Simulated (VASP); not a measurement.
# Lu2AlN3 (P4/mmm) in VASP: single point with PBE

Aim: the single point of Lu2AlN3 with PBE.

All numbers are computed with VASP 6.6.1; they aren't measurements. Logs are shortened: lines on timing, memory, paths and dates and some standing lists are left out, and cuts for length are marked.

### 1 The cell of the first run

The structure is tetragonal, space group P4/mmm (No. 123). Conventional cell: a = 4.038 Å, b = 4.038 Å, c = 6.873 Å, α = 90.00°, β = 90.00°, γ = 90.00°. Within 2.9 Å of Lu (site symmetry 4mm) lie 1 Lu at 2.20 Å and 4 N at 2.30 Å and 1 Al at 2.34 Å. Within 3.1 Å of Al (site symmetry 4/mmm) lie 2 Lu at 2.34 Å. N (site symmetry 4/mmm) has 4 N at 2.02 Å within 2.7 Å. Within 2.7 Å of N (site symmetry mmm) lie 2 N at 2.02 Å and 4 Lu at 2.30 Å.

The cell was generated, and may not be a known phase.

### 2 Single point, PBE

Contents of INCAR:

```
SYSTEM = Lu2AlN3
PREC = Accurate
ENCUT = 1330
EDIFF = 1E-6
ISMEAR = 0
SIGMA = 0.1
LREAL = .FALSE.
LASPH = .TRUE.
NELM = 120
ALGO = Normal
ISIF = 2
LWAVE = .FALSE.
LCHARG = .TRUE.
GGA = PE
LELF = .TRUE.
LVHAR = .TRUE.
NBANDS = 43
GGA_COMPAT = .FALSE.
```

Contents of KPOINTS:

```
regular mesh
0
G
  4 4 4
  0 0 0
```

Contents of POSCAR:

```
Lu2AlN3
1.0
    4.0378845500      0.0000000000      0.0000000000
    0.0000000000      4.0378845500      0.0000000000
    0.0000000000      0.0000000000      6.8731958800
Lu Al N
2 1 3
Direct
    0.0000000000      0.0000000000      0.6601725600
    0.0000000000      0.0000000000      0.3398274400
    0.0000000000      0.0000000000      0.0000000000
    0.5000000000      0.5000000000      0.5000000000
    0.5000000000      0.0000000000      0.5000000000
    0.0000000000      0.5000000000      0.5000000000
```

Potentials or basis: VASP PAW PBE potentials, release 64 (Lu, Al, N_h).

The run is started by

```bash
cat potpaw_PBE.64/Lu/POTCAR potpaw_PBE.64/Al/POTCAR potpaw_PBE.64/N_h/POTCAR > POTCAR
mpirun -np 1 vasp_std > vasp.out
```

OUTCAR:

```text
SYSTEM = Lu2AlN3
   PREC = Accurate
   ENCUT = 1330
   EDIFF = 1E-6
   ISMEAR = 0
   LREAL = .FALSE.
   LASPH = .TRUE.
   NELM = 120
   ISIF = 2
   GGA = PE

 ion  position               nearest neighbor table
   1  0.000  0.000  0.660-   2 2.20   5 2.30   6 2.30   6 2.30   5 2.30   3 2.34
   2  0.000  0.000  0.340-   1 2.20   5 2.30   6 2.30   6 2.30   5 2.30   3 2.34
   3  0.000  0.000  0.000-   1 2.34   2 2.34
   4  0.500  0.500  0.500-
   5  0.500  0.000  0.500-   1 2.30   2 2.30   1 2.30   2 2.30
   6  0.000  0.500  0.500-   1 2.30   2 2.30   1 2.30   2 2.30

  LATTYP: Found a simple tetragonal cell.
 ALAT       =     4.0378845500
 C/A-ratio  =     1.7021774137

  Lattice vectors:

 A1 = (   4.0378845500,   0.0000000000,   0.0000000000)
 A2 = (   0.0000000000,   4.0378845500,   0.0000000000)
 A3 = (   0.0000000000,   0.0000000000,   6.8731958800)

Analysis of symmetry for initial positions (statically):
=====================================================================
 Subroutine PRICEL returns:
 Original cell was already a primitive cell.

 Routine SETGRP: Setting up the symmetry group for a
 simple tetragonal supercell.

 Subroutine GETGRP returns: Found 16 space group operations
 (whereof 16 operations were pure point group operations)
 out of a pool of 16 trial point group operations.

The static configuration has the point symmetry D_4h.

Analysis of symmetry for dynamics (positions and initial velocities):
=====================================================================
 Subroutine PRICEL returns:
 Original cell was already a primitive cell.

 Routine SETGRP: Setting up the symmetry group for a
 simple tetragonal supercell.

 Subroutine GETGRP returns: Found 16 space group operations
 (whereof 16 operations were pure point group operations)
 out of a pool of 16 trial point group operations.

The dynamic configuration has the point symmetry D_4h.

 Subroutine INISYM returns: Found 16 space group operations
 (whereof 16 operations are pure point group operations),
 and found     1 'primitive' translations

----------------------------------------------------------------------------------------

                                     Primitive cell

  volume of cell :     112.0641

  direct lattice vectors                    reciprocal lattice vectors
     4.037884550  0.000000000  0.000000000     0.247654431  0.000000000  0.000000000
     0.000000000  4.037884550  0.000000000     0.000000000  0.247654431  0.000000000
     0.000000000  0.000000000  6.873195880     0.000000000  0.000000000  0.145492725

  length of vectors
     4.037884550  4.037884550  6.873195880     0.247654431  0.247654431  0.145492725

  position of ions in fractional coordinates (direct lattice)
     0.000000000  0.000000000  0.660172560
     0.000000000  0.000000000  0.339827440
     0.000000000  0.000000000  0.000000000
     0.500000000  0.500000000  0.500000000
     0.500000000  0.000000000  0.500000000
     0.000000000  0.500000000  0.500000000

  ion indices of the primitive-cell ions
   primitive index   ion index
                 1           1
                 2           2
                 3           3
                 4           4
                 5           5
                 6           6

----------------------------------------------------------------------------------------

 KPOINTS: regular mesh

Automatic generation of k-mesh.
 Grid dimensions read from file:
 generate k-points for:    4    4    4

 Generating k-lattice:

  Cartesian coordinates                     Fractional coordinates (reciprocal lattice)
     0.061913608  0.000000000  0.000000000     0.250000000  0.000000000  0.000000000
     0.000000000  0.061913608  0.000000000     0.000000000  0.250000000  0.000000000
     0.000000000  0.000000000  0.036373181     0.000000000  0.000000000  0.250000000

  Length of vectors
     0.061913608  0.061913608  0.036373181

  Shift w.r.t. Gamma in fractional coordinates (k-lattice)
     0.000000000  0.000000000  0.000000000

 Subroutine IBZKPT returns following result:
 ===========================================

 Found     18 irreducible k-points:

 Following reciprocal coordinates:
            Coordinates               Weight
  0.000000  0.000000  0.000000      1.000000
  0.250000  0.000000  0.000000      4.000000
  0.500000  0.000000  0.000000      2.000000
  0.250000  0.250000  0.000000      4.000000
  0.500000  0.250000  0.000000      4.000000
  0.500000  0.500000  0.000000      1.000000
[... 10 lines left out ...]
  0.500000  0.250000  0.500000      4.000000
  0.500000  0.500000  0.500000      1.000000
   k-points           NKPTS =     18   k-points in BZ     NKDIM =     18   number of bands    NBANDS=     43
   number of dos      NEDOS =    301   number of ions     NIONS =      6
   total plane-waves  NPLWV = 193536
   dimension x,y,z NGX =    48 NGY =   48 NGZ =   84
   dimension x,y,z NGXF=    96 NGYF=   96 NGZF=  168
   ions per type =               2   1   3
   NGX,Y,Z   is equivalent  to a cutoff of  19.76, 19.76, 20.32 a.u.
   NGXF,Y,Z  is equivalent  to a cutoff of  39.52, 39.52, 40.64 a.u.
 SYSTEM =  Lu2AlN3
   PREC   = accura    normal or accurate (medium, high low for compatibility)
   ISTART =      0    job   : 0-new  1-cont  2-samecut
   ICHARG =      2    charge: 1-file 2-atom 10-const
   ISPIN  =      1    spin polarized calculation?
   LNONCOLLINEAR =      F non collinear calculations
   LSORBIT =      F    spin-orbit coupling
   LASPH  =      T    aspherical Exc in radial PAW
   ENCUT  = 1330.0 eV  97.75 Ry    9.89 a.u.  12.01 12.01 20.44*2*pi/ulx,y,z
   NELM   =    120;   NELMIN=  2; NELMDL= -5     # of ELM steps
   EDIFF  = 0.1E-05   stopping-criterion for ELM
   LREAL  =      F    real-space projection
[... 7 lines left out ...]
   TEBEG  =    0.0;   TEEND  =   0.0 temperature during run
   PSTRESS=    0.0 pullay stress
   NELECT =      68.0000    total number of electrons
   NUPDOWN=      -1.0000    fix difference up-down
   EMIN   =  10.00;   EMAX   =-10.00  energy-range for DOS
   EFERMI =   0.00;   METHOD = LEGACY
   ISMEAR =     0;   SIGMA  =   0.10  broadening in eV -4-tet -1-fermi 0-gaus
   EFERMI_NEDOS =   21; number of points for ismear=-14 and -15
   IALGO  =     38    algorithm
   IMIX   =      4    mixing-type and parameters
     AMIX     =   0.40;   BMIX     =  1.00
     AMIX_MAG =   1.60;   BMIX_MAG =  1.00
  volume/ion in A,a.u.               =      18.68       126.04
  Fermi-wavevector in a.u.,A,eV,Ry     =   1.385976  2.619114 26.135823  1.920929
  Thomas-Fermi vector in A             =   2.510335
   LORBIT       =      0    0 simple, 1 ext, 2 COOP (PROOUT), +10 PAW based schemes
   GGA     = PE    functional components
   LHFCALC =     F    Hartree Fock is set to
   AEXX    =    0.0000 exact exchange contribution
   IVDW    =     0    specifies the selected vdW correction
   LEPSILON=     F    determine dielectric tensor
   LRPA    =     F    only Hartree local field effects (RPA)
 non-spin polarized calculation
 Gauss-broadening in eV      SIGMA  =   0.10
  energy-cutoff  :     1330.00
  volume of cell :      112.06
 maximum number of plane-waves:     12372
   NGX = 25   NGY = 25   NGZ = 41

 number of electron      67.9999999 magnetization

 Free energy of the ion-electron system (eV)
  ---------------------------------------------------
  ext. energy  EPLUGINS =         0.00000000
  ---------------------------------------------------
  free energy    TOTEN  =       -28.50603740 eV

  energy without entropy =      -28.47807019  energy(sigma->0) =      -28.49205380

 E-fermi :   2.3869     XC(G=0):  -9.6882

 val. band max:        2.3721344884   @ k =   0.5000   0.5000   0.0000
 cond. band min:       2.4206437272   @ k =   0.5000   0.0000   0.2500
 fundamental gap:      0.0485092388
 Fermi energy:         2.3869317069

 k-point     1 :       0.0000    0.0000    0.0000
  band No.  band energies     occupation
      1     -53.6920      2.00000
      2     -52.9676      2.00000
      3     -26.7314      2.00000
      4     -24.2621      2.00000
      5     -24.2621      2.00000
      6     -23.4791      2.00000
[... 35 lines left out ...]
     42       7.4423      0.00000
     43       8.0454      0.00000

 k-point     2 :       0.2500    0.0000    0.0000
  band No.  band energies     occupation
      1     -53.6913      2.00000
      2     -52.9670      2.00000
      3     -26.7241      2.00000
      4     -24.3378      2.00000
      5     -24.2579      2.00000
      6     -23.5139      2.00000
[... 35 lines left out ...]
     42       7.4596      0.00000
     43       7.6883      0.00000

 k-point     3 :       0.5000    0.0000    0.0000
  band No.  band energies     occupation
      1     -53.6906      2.00000
      2     -52.9665      2.00000
      3     -26.7166      2.00000
      4     -24.4118      2.00000
      5     -24.2537      2.00000
      6     -23.5483      2.00000
[... 35 lines left out ...]
     42       6.8960      0.00000
     43       7.6219      0.00000

 k-point     4 :       0.2500    0.2500    0.0000
  band No.  band energies     occupation
      1     -53.6906      2.00000
      2     -52.9665      2.00000
      3     -26.7171      2.00000
      4     -24.3339      2.00000
      5     -24.3296      2.00000
      6     -23.5121      2.00000
[... 587 lines left out ...]
     42       6.8823      0.00000
     43       7.4649      0.00000

 k-point    17 :       0.5000    0.2500    0.5000
  band No.  band energies     occupation
      1     -53.6894      2.00000
      2     -52.9665      2.00000
      3     -26.6960      2.00000
      4     -24.4039      2.00000
      5     -24.3256      2.00000
      6     -23.5461      2.00000
[... 35 lines left out ...]
     42       7.2468      0.00000
     43       7.5916      0.00000

 k-point    18 :       0.5000    0.5000    0.5000
  band No.  band energies     occupation
      1     -53.6887      2.00000
      2     -52.9659      2.00000
      3     -26.6892      2.00000
      4     -24.3961      2.00000
      5     -24.3961      2.00000
      6     -23.5437      2.00000
[... 35 lines left out ...]
     42       7.2155      0.00000
     43       8.2811      0.00000

------------------------ aborting loop because EDIFF is reached ----------------------------------------

  FORCE on cell =-STRESS in cart. coord.  units (eV):
  Direction    XX          YY          ZZ          XY          YZ          ZX
  --------------------------------------------------------------------------------------
  -------------------------------------------------------------------------------------
  Total       -6.7797071     -6.7797071     44.7487374      0.0000000      0.0000000      0.0000000
  in kB      -96.9292818    -96.9292818    639.7714446      0.0000000      0.0000000      0.0000000
  external PRESSURE =     148.6376270 kB  Pullay stress =       0.0000000 kB

 VOLUME and BASIS-vectors are now :
 -----------------------------------------------------------------------------
  energy-cutoff  :     1330.00
  volume of cell :      112.06
      direct lattice vectors                 reciprocal lattice vectors
     4.037884550  0.000000000  0.000000000     0.247654431  0.000000000  0.000000000
     0.000000000  4.037884550  0.000000000     0.000000000  0.247654431  0.000000000
     0.000000000  0.000000000  6.873195880     0.000000000  0.000000000  0.145492725

 POSITION                                       TOTAL-FORCE (eV/Angst)
 -----------------------------------------------------------------------------------
      0.00000      0.00000      4.53750         0.000000      0.000000      4.132081
      0.00000      0.00000      2.33570         0.000000      0.000000     -4.132081
      0.00000      0.00000      0.00000         0.000000      0.000000      0.000000
      2.01894      2.01894      3.43660         0.000000      0.000000      0.000000
      2.01894      0.00000      3.43660         0.000000      0.000000      0.000000
      0.00000      2.01894      3.43660         0.000000      0.000000      0.000000
 -----------------------------------------------------------------------------------
    total drift:                                0.000000      0.000000     -0.000000

  FREE ENERGIE OF THE ION-ELECTRON SYSTEM (eV)
  ---------------------------------------------------
  free  energy   TOTEN  =       -28.5060374046 eV

  energy  without entropy=      -28.4780701928  energy(sigma->0) =      -28.49205380
```

Run time: 5.1 min. Hardware: 1 thread of Intel Xeon 6975P-C (Granite Rapids), shared host; peak memory 0.65 GiB.

Results:

| Quantity | Value |
| --- | --- |
| Free energy | -28.5060 eV |
| Pressure | 14.9 GPa |
| Largest force | 4.132 eV/Å |
| Band gap on the k mesh | zero (bands 34 and 35 overlap by 1.14 eV) |

Forces on the atoms (eV/Å):
```
Lu   0.000  0.000  4.132
Lu   0.000  0.000 -4.132
Al   0.000  0.000  0.000
N    0.000  0.000  0.000
N    0.000  0.000  0.000
N    0.000  0.000  0.000
```

Caveat: the k points lie up to 0.39 Å⁻¹ apart, too coarse for converged energies and pressures of a metal; spin-orbit coupling is left out, which moves the levels of the heavy elements; forces of over 1 eV/Å act on the atoms, so gaps and moduli don't describe the material at rest.

The gap in the log of VASP goes by the Fermi energy; the results here count the filled bands.